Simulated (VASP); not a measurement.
# Hf5H2 (P-3m1) in VASP: further runs

The runs below take Hf5H2 through single point, relaxation of cell and atoms, with PBE.

All numbers are computed with VASP 6.6.1; they aren't measurements. Logs are shortened: lines on timing, memory, paths and dates and some standing lists are left out, and cuts for length are marked.

## Step 1: The cell of the first run

Symmetry: P-3m1, No. 164, trigonal system. Conventional cell: a = 3.199 Å, b = 3.199 Å, c = 13.326 Å, α = 90.00°, β = 90.00°, γ = 120.00°. Within 2.7 Å of Hf (site symmetry 3m) lie 4 H at 2.05 to 2.10 Å. Within 4.2 Å of Hf (site symmetry -3m) lie 12 Hf at 3.17 to 3.20 Å. Within 4.2 Å of Hf (site symmetry 3m) lie 12 Hf at 3.17 to 3.20 Å and 1 H at 3.48 Å. H (site symmetry 3m) has 4 Hf at 2.05 to 2.10 Å and 3 H at 2.21 Å within 2.7 Å.

## Step 2: Single point, PBE

INCAR reads:

```
SYSTEM = Hf5H2
PREC = Accurate ; ENCUT = 520
EDIFF = 1E-6 ; ISMEAR = 0
SIGMA = 0.2 ; LREAL = .False.
LASPH = .True. ; NELM = 60
ALGO = Normal ; ISIF = 2
LWAVE = .False. ; LCHARG = .False.
GGA = PE ; NBANDS = 35
```

KPOINTS reads:

```
regular mesh
0
Gamma
  6 6 2
  0 0 0
```

POSCAR reads:

```
Hf5H2
1.0
    3.1985821224      0.0000000000      0.0000000000
   -1.5992910612      2.7700533741      0.0000000000
    0.0000000000      0.0000000000     13.3264783183
Hf H
5 2
Direct
    0.6666666667      0.3333333333      0.3874207677
    0.3333333333      0.6666666667      0.6125792323
    0.0000000000      0.0000000000      0.0000000000
    0.6666666667      0.3333333333      0.8065955583
    0.3333333333      0.6666666667      0.1934044417
    0.6666666667      0.3333333333      0.5452995650
    0.3333333333      0.6666666667      0.4547004350
```

Potentials or basis: VASP PAW PBE potentials, release 64 (Hf_pv, H).

The run is started by

```
$ cat potpaw_PBE.64/Hf_pv/POTCAR potpaw_PBE.64/H/POTCAR > POTCAR
$ mpirun -np 1 vasp_std > vasp.out
```

OUTCAR:

```text
SYSTEM = Hf5H2
   PREC = Accurate
   ENCUT = 520
   EDIFF = 1E-6
   ISMEAR = 0
   LREAL = .False.
   LASPH = .True.
   NELM = 60
   ISIF = 2
   GGA = PE

 ion  position               nearest neighbor table
   1  0.667  0.333  0.387-   7 2.05   7 2.05   7 2.05   6 2.10   5 3.18   5 3.18   5 3.18   2 3.52
                             2 3.52   2 3.52
   2  0.333  0.667  0.613-   6 2.05   6 2.05   6 2.05   7 2.10   4 3.18   4 3.18   4 3.18   1 3.52
                             1 3.52   1 3.52
   3  0.000  0.000  0.000-   4 3.17   5 3.17   4 3.17   5 3.17   4 3.17   5 3.17
   4  0.667  0.333  0.807-   3 3.17   3 3.17   3 3.17   2 3.18   2 3.18   2 3.18
   5  0.333  0.667  0.193-   3 3.17   3 3.17   3 3.17   1 3.18   1 3.18   1 3.18
   6  0.667  0.333  0.545-   2 2.05   2 2.05   2 2.05   1 2.10
   7  0.333  0.667  0.455-   1 2.05   1 2.05   1 2.05   2 2.10

  LATTYP: Found a hexagonal cell.
 ALAT       =     3.1985821224
 C/A-ratio  =     4.1663705380

  Lattice vectors:

 A1 = (   3.1985821224,   0.0000000000,   0.0000000000)
 A2 = (  -1.5992910612,   2.7700533741,   0.0000000000)
 A3 = (   0.0000000000,   0.0000000000,  13.3264783183)

Analysis of symmetry for initial positions (statically):
=====================================================================
 Subroutine PRICEL returns:
 Original cell was already a primitive cell.

 Routine SETGRP: Setting up the symmetry group for a
 hexagonal supercell.

 Subroutine GETGRP returns: Found 12 space group operations
 (whereof 12 operations were pure point group operations)
 out of a pool of 24 trial point group operations.

The static configuration has the point symmetry D_3d.

Analysis of symmetry for dynamics (positions and initial velocities):
=====================================================================
 Subroutine PRICEL returns:
 Original cell was already a primitive cell.

 Routine SETGRP: Setting up the symmetry group for a
 hexagonal supercell.

 Subroutine GETGRP returns: Found 12 space group operations
 (whereof 12 operations were pure point group operations)
 out of a pool of 24 trial point group operations.

The dynamic configuration has the point symmetry D_3d.

 Subroutine INISYM returns: Found 12 space group operations
 (whereof 12 operations are pure point group operations),
 and found     1 'primitive' translations

----------------------------------------------------------------------------------------

                                     Primitive cell

  volume of cell :     118.0758

  direct lattice vectors                    reciprocal lattice vectors
     3.198582122  0.000000000  0.000000000     0.312638526  0.180501937  0.000000000
    -1.599291061  2.770053374  0.000000000     0.000000000  0.361003874  0.000000000
     0.000000000  0.000000000 13.326478318     0.000000000  0.000000000  0.075038579

  length of vectors
     3.198582122  3.198582122 13.326478318     0.361003874  0.361003874  0.075038579

  position of ions in fractional coordinates (direct lattice)
     0.666666667  0.333333333  0.387420768
     0.333333333  0.666666667  0.612579232
     0.000000000  0.000000000  0.000000000
     0.666666667  0.333333333  0.806595558
     0.333333333  0.666666667  0.193404442
     0.666666667  0.333333333  0.545299565
     0.333333333  0.666666667  0.454700435

  ion indices of the primitive-cell ions
   primitive index   ion index
                 1           1
                 2           2
                 3           3
                 4           4
                 5           5
                 6           6
                 7           7

----------------------------------------------------------------------------------------

 KPOINTS: regular mesh

Automatic generation of k-mesh.
 Grid dimensions read from file:
 generate k-points for:    6    6    2

 Generating k-lattice:

  Cartesian coordinates                     Fractional coordinates (reciprocal lattice)
     0.052106421  0.030083656  0.000000000     0.166666667  0.000000000  0.000000000
     0.000000000  0.060167312  0.000000000     0.000000000  0.166666667  0.000000000
     0.000000000  0.000000000  0.037519290     0.000000000  0.000000000  0.500000000

  Length of vectors
     0.060167312  0.060167312  0.037519290

  Shift w.r.t. Gamma in fractional coordinates (k-lattice)
     0.000000000  0.000000000  0.000000000

 Subroutine IBZKPT returns following result:
 ===========================================

 Found     14 irreducible k-points:

 Following reciprocal coordinates:
            Coordinates               Weight
  0.000000  0.000000  0.000000      1.000000
  0.166667 -0.000000  0.000000      6.000000
  0.333333 -0.000000  0.000000      6.000000
  0.500000 -0.000000  0.000000      3.000000
  0.166667  0.166667  0.000000      6.000000
  0.333333  0.166667  0.000000     12.000000
  0.333333  0.333333  0.000000      2.000000
  0.000000  0.000000  0.500000      1.000000
  0.166667 -0.000000  0.500000      6.000000
  0.333333 -0.000000  0.500000      6.000000
  0.500000 -0.000000  0.500000      3.000000
  0.166667  0.166667  0.500000      6.000000
  0.333333  0.166667  0.500000     12.000000
  0.333333  0.333333  0.500000      2.000000
   k-points           NKPTS =     14   k-points in BZ     NKDIM =     14   number of bands    NBANDS=     35
   number of dos      NEDOS =    301   number of ions     NIONS =      7
   total plane-waves  NPLWV =  57600
   dimension x,y,z NGX =    24 NGY =   24 NGZ =  100
   dimension x,y,z NGXF=    48 NGYF=   48 NGZF=  200
   ions per type =               5   2
   NGX,Y,Z   is equivalent  to a cutoff of  12.47, 12.47, 12.47 a.u.
   NGXF,Y,Z  is equivalent  to a cutoff of  24.95, 24.95, 24.95 a.u.
 SYSTEM =  Hf5H2
   PREC   = accura    normal or accurate (medium, high low for compatibility)
   ISTART =      0    job   : 0-new  1-cont  2-samecut
   ICHARG =      2    charge: 1-file 2-atom 10-const
   ISPIN  =      1    spin polarized calculation?
   LNONCOLLINEAR =      F non collinear calculations
   LSORBIT =      F    spin-orbit coupling
   LASPH  =      T    aspherical Exc in radial PAW
   ENCUT  =  520.0 eV  38.22 Ry    6.18 a.u.   5.95  5.95 24.78*2*pi/ulx,y,z
   NELM   =     60;   NELMIN=  2; NELMDL= -5     # of ELM steps
   EDIFF  = 0.1E-05   stopping-criterion for ELM
   LREAL  =      F    real-space projection
   EDIFFG = 0.1E-04   stopping-criterion for IOM
   NSW    =      0    number of steps for IOM
   IBRION =     -1    ionic relax: 0-MD 1-quasi-New 2-CG
   NFREE  =      0    steps in history (QN), initial steepest desc. (CG)
   ISIF   =      2    stress and relaxation
   ISYM   =      2    0-nonsym 1-usesym 2-fastsym
   POTIM  = 0.5000    time-step for ionic-motion
   TEBEG  =    0.0;   TEEND  =   0.0 temperature during run
   PSTRESS=    0.0 pullay stress
   NELECT =      52.0000    total number of electrons
   NUPDOWN=      -1.0000    fix difference up-down
   EMIN   =  10.00;   EMAX   =-10.00  energy-range for DOS
   EFERMI =   0.00;   METHOD = LEGACY
   ISMEAR =     0;   SIGMA  =   0.20  broadening in eV -4-tet -1-fermi 0-gaus
   EFERMI_NEDOS =   21; number of points for ismear=-14 and -15
   IALGO  =     38    algorithm
   IMIX   =      4    mixing-type and parameters
     AMIX     =   0.40;   BMIX     =  1.00
     AMIX_MAG =   1.60;   BMIX_MAG =  1.00
  volume/ion in A,a.u.               =      16.87       113.83
  Fermi-wavevector in a.u.,A,eV,Ry     =   1.245534  2.353718 21.107467  1.551355
  Thomas-Fermi vector in A             =   2.379752
   LORBIT       =      0    0 simple, 1 ext, 2 COOP (PROOUT), +10 PAW based schemes
   GGA     = PE    functional components
   LHFCALC =     F    Hartree Fock is set to
   AEXX    =    0.0000 exact exchange contribution
   IVDW    =     0    specifies the selected vdW correction
   LEPSILON=     F    determine dielectric tensor
   LRPA    =     F    only Hartree local field effects (RPA)
 non-spin polarized calculation
 Gauss-broadening in eV      SIGMA  =   0.20
  energy-cutoff  :      520.00
  volume of cell :      118.08
 maximum number of plane-waves:      3216
 NGX is ok and might be reduce to    24
   NGX = 11   NGY = 11   NGZ = 49

 number of electron      52.0000011 magnetization

 Free energy of the ion-electron system (eV)
  ---------------------------------------------------
  ext. energy  EPLUGINS =         0.00000000
  ---------------------------------------------------
  free energy    TOTEN  =       -57.49011019 eV

  energy without entropy =      -57.34083864  energy(sigma->0) =      -57.41547441

 E-fermi :   4.6683     XC(G=0): -11.2270

 val. band max:        4.6568552757   @ k =   0.1667  -0.0000   0.0000
 cond. band min:       4.6755843579   @ k =   0.3333   0.3333   0.5000
 fundamental gap:      0.0187290821
 Fermi energy:         4.6683203159

 k-point     1 :       0.0000    0.0000    0.0000
  band No.  band energies     occupation
      1     -26.2816      2.00000
      2     -26.2034      2.00000
      3     -25.9472      2.00000
      4     -25.7563      2.00000
      5     -25.7563      2.00000
      6     -25.7506      2.00000
[... 27 lines left out ...]
     34       6.3009      0.00000
     35       6.3009      0.00000

 k-point     2 :       0.1667   -0.0000    0.0000
  band No.  band energies     occupation
      1     -26.2399      2.00000
      2     -26.1593      2.00000
      3     -25.9540      2.00000
      4     -25.9205      2.00000
      5     -25.9005      2.00000
      6     -25.7933      2.00000
[... 27 lines left out ...]
     34       6.8426      0.00000
     35       6.9439      0.00000
[... 416 lines left out ...]
     34       8.0865      0.00000
     35       8.2177      0.00000

 k-point    14 :       0.3333    0.3333    0.5000
  band No.  band energies     occupation
      1     -26.2128      2.00000
      2     -26.2128      2.00000
      3     -26.1685      2.00000
      4     -26.1296      2.00000
      5     -26.0589      2.00000
      6     -26.0589      2.00000
[... 27 lines left out ...]
     34       7.5610      0.00000
     35       8.0229      0.00000

------------------------ aborting loop because EDIFF is reached ----------------------------------------

  FORCE on cell =-STRESS in cart. coord.  units (eV):
  Direction    XX          YY          ZZ          XY          YZ          ZX
  --------------------------------------------------------------------------------------
  -------------------------------------------------------------------------------------
  Total       -0.4572633     -0.4572633     -0.6719006      0.0000000      0.0000000     -0.0000000
  in kB       -6.2046297     -6.2046297     -9.1170554      0.0000000      0.0000000     -0.0000000
  external PRESSURE =      -7.1754383 kB  Pullay stress =       0.0000000 kB

 VOLUME and BASIS-vectors are now :
 -----------------------------------------------------------------------------
  energy-cutoff  :      520.00
  volume of cell :      118.08
      direct lattice vectors                 reciprocal lattice vectors
     3.198582122  0.000000000  0.000000000     0.312638526  0.180501937  0.000000000
    -1.599291061  2.770053374  0.000000000     0.000000000  0.361003874  0.000000000
     0.000000000  0.000000000 13.326478318     0.000000000  0.000000000  0.075038579

 POSITION                                       TOTAL-FORCE (eV/Angst)
 -----------------------------------------------------------------------------------
      1.59929      0.92335      5.16295         0.000000     -0.000000      0.026756
     -0.00000      1.84670      8.16352        -0.000000      0.000000     -0.026756
      0.00000      0.00000      0.00000         0.000000      0.000000      0.000000
      1.59929      0.92335     10.74908        -0.000000      0.000000     -0.014061
     -0.00000      1.84670      2.57740         0.000000     -0.000000      0.014061
      1.59929      0.92335      7.26692         0.000000      0.000000     -0.062236
     -0.00000      1.84670      6.05956         0.000000      0.000000      0.062236
 -----------------------------------------------------------------------------------
    total drift:                                0.000000     -0.000000      0.000000

  FREE ENERGIE OF THE ION-ELECTRON SYSTEM (eV)
  ---------------------------------------------------
  free  energy   TOTEN  =       -57.4901101909 eV

  energy  without entropy=      -57.3408386353  energy(sigma->0) =      -57.41547441
```

It took 78 s on 1 thread of Intel Xeon Platinum 8124M at 3.00GHz (Skylake/Cascade Lake), shared host; peak memory 0.24 GiB.

Results:

```yaml
Free_energy: -57.4901 eV
Pressure: -0.7 GPa
Largest_force: 0.062 eV/Å
Band_gap_on_the_k_mesh: zero (bands 26 and 27 overlap by 1.83 eV)
```

Forces on the atoms (eV/Å):
```
Hf   0.000  0.000  0.027
Hf   0.000  0.000 -0.027
Hf   0.000  0.000  0.000
Hf   0.000  0.000 -0.014
Hf   0.000  0.000  0.014
H    0.000  0.000 -0.062
H    0.000  0.000  0.062
```

Stress tensor (GPa, compression positive):
```
-0.62  0.00  0.00
 0.00 -0.62  0.00
 0.00  0.00 -0.91
```

Caveat: the k points lie up to 0.38 Å⁻¹ apart, too coarse for converged energies and pressures of a metal; spin-orbit coupling is left out, which moves the levels of the heavy elements.

(Part 1 of 3 ends here.)

The gap in the log of VASP goes by the Fermi energy; the results here count the filled bands.